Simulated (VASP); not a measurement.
Here is a VASP 6.6.1 calculation.

File INCAR:

```
ALGO = Normal
EDIFF = 1E-6
ENCUT = 600
GGA = PE
GGA_COMPAT = False
ISIF = 2
ISMEAR = 0
LASPH = True
LCHARG = False
LREAL = False
LWAVE = False
NBANDS = 34
NELM = 120
PREC = Accurate
SIGMA = 0.1
```

The input KPOINTS:

```
k-points
0
Gamma
  4 4 2
```

POSCAR

```
BaMgSbF
1.0
    4.5733000000      0.0000000000      0.0000000000
    0.0000000000      4.5733000000      0.0000000000
    0.0000000000      0.0000000000      9.8184000000
Ba Sb Mg F
2 2 2 2
Direct
    0.5000000000      0.0000000000      0.1404600000
    0.0000000000      0.5000000000      0.8595400000
    0.5000000000      0.0000000000      0.6750100000
    0.0000000000      0.5000000000      0.3249900000
    0.5000000000      0.5000000000      0.5000000000
    0.0000000000      0.0000000000      0.5000000000
    0.5000000000      0.5000000000      0.0000000000
    0.0000000000      0.0000000000      0.0000000000
```

Potentials or basis: VASP PAW PBE potentials, release 64 (Ba_sv, Sb, Mg, F).

The run is started by

```bash
$ cat potpaw_PBE.64/Ba_sv/POTCAR potpaw_PBE.64/Sb/POTCAR potpaw_PBE.64/Mg/POTCAR potpaw_PBE.64/F/POTCAR > POTCAR
$ mpirun -np 1 vasp_std > vasp.out
```

Predict the band gap on the k mesh.

1.18 eV.

Estimate the pressure.

2.1 GPa.

What does it give for the largest force?

0.225 eV/Å.

Stress tensor (GPa, compression positive):
```
2.17 0.00 0.00
0.00 2.17 0.00
0.00 0.00 1.84
```

Caveat: spin-orbit coupling is left out, which moves the levels of the heavy elements. A k mesh can miss the band edges.

Time and hardware: the PBE single point behind this (8 atoms in its input) needed 2.2 min of wall time on one MPI rank of Intel Xeon (Emerald Rapids). The host was shared, so the time is rough.
